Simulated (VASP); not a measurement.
A run of VASP 6.6.1 is set up as follows.

Contents of INCAR:

```
PREC = Accurate
ENCUT = 600
EDIFF = 1E-6
ISMEAR = 0
SIGMA = 0.02
LREAL = False
LASPH = True
NELM = 120
ALGO = Normal
ISIF = 2
LWAVE = False
LCHARG = True
GGA = PE
LELF = True
LVHAR = True
NBANDS = 27
GGA_COMPAT = False
```

The input KPOINTS:

```
regular mesh
0
Gamma
  6 6 6
```

The input POSCAR:

```
BaHfO3
1.0
    4.2066186475      0.0000000000      0.0000000000
    0.0000000000      4.2066186475      0.0000000000
    0.0000000000      0.0000000000      4.2066186475
Ba Hf O
1 1 3
Direct
    0.0000000000      0.0000000000      0.0000000000
    0.5000000000      0.5000000000      0.5000000000
    0.5000000000      0.5000000000      0.0000000000
    0.0000000000      0.5000000000      0.5000000000
    0.5000000000      0.0000000000      0.5000000000
```

Potentials or basis: VASP PAW PBE potentials, release 64 (Ba_sv, Hf_pv, O).

Launch:

```sh
$ cat potpaw_PBE.64/Ba_sv/POTCAR potpaw_PBE.64/Hf_pv/POTCAR potpaw_PBE.64/O/POTCAR > POTCAR
$ mpirun -np 1 vasp_std > vasp.out
```

Problem. What does it give for the band gap on the k mesh?

Solution. 3.54 eV (least direct gap 3.78 eV).

Problem. What does it give for the pressure?

Solution. -0.8 GPa.

Caveat: spin-orbit coupling is left out, which moves the levels of the heavy elements. A k mesh can miss the band edges.

The PBE single point behind this (5 atoms in its input) needed 46 s of wall time on one MPI rank of Intel Xeon (Emerald Rapids). The host was shared, so the time is rough.
